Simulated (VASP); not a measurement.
Set up this calculation in VASP 6.6.1, as the native input.

| Property | Result |
| --- | --- |
| Task | single point |
| Functional | PBE |
| Potentials or basis | VASP PAW PBE potentials, release 64 (Sn_d, Te) |
| Cutoff | 520 eV |
| k mesh | 10 × 10 × 10 |
| Occupations | gaussian, width 0.03 eV |
| Spin | no spin polarisation |
| Dipole correction | no |
| Further INCAR settings | ALGO = Normal; EDIFF = 1e-06; NBANDS = 17 |

The structure of SnTe lies in POSCAR:

```
SnTe
1.0
    0.0000000000      3.1795589142      3.1795589142
    3.1795589142      0.0000000000      3.1795589142
    3.1795589142      3.1795589142      0.0000000000
Sn Te
1 1
Direct
    0.0000000000      0.0000000000      0.0000000000
    0.5000000000      0.5000000000      0.5000000000
```

One way to write it, as run:

INCAR

```
PREC = Accurate
ENCUT = 520
EDIFF = 1E-6
ISMEAR = 0
SIGMA = 0.03
LREAL = False
LASPH = True
NELM = 60
ALGO = Normal
ISIF = 2
LWAVE = False
LCHARG = True
GGA = PE
LELF = True
LVHAR = True
NBANDS = 17
```

KPOINTS

```
Automatic mesh
0
Gamma
  10 10 10
```

Potentials or basis: VASP PAW PBE potentials, release 64 (Sn_d, Te).

The run is started by

```bash
$ cat potpaw_PBE.64/Sn_d/POTCAR potpaw_PBE.64/Te/POTCAR > POTCAR
$ mpirun -np 1 vasp_std > vasp.out
```

It gave:

* Pressure: 0.9 GPa
* Band gap on the k mesh: 0.02 eV

Caveat: semilocal functionals underestimate gaps, and a narrow one can read as zero; spin-orbit coupling is left out, which moves the levels of the heavy elements.

Wall time 24 s on 1 thread of Intel(R) Xeon(R) 6975P-C (Granite Rapids), with other jobs on the host, peak memory 0.22 GiB.
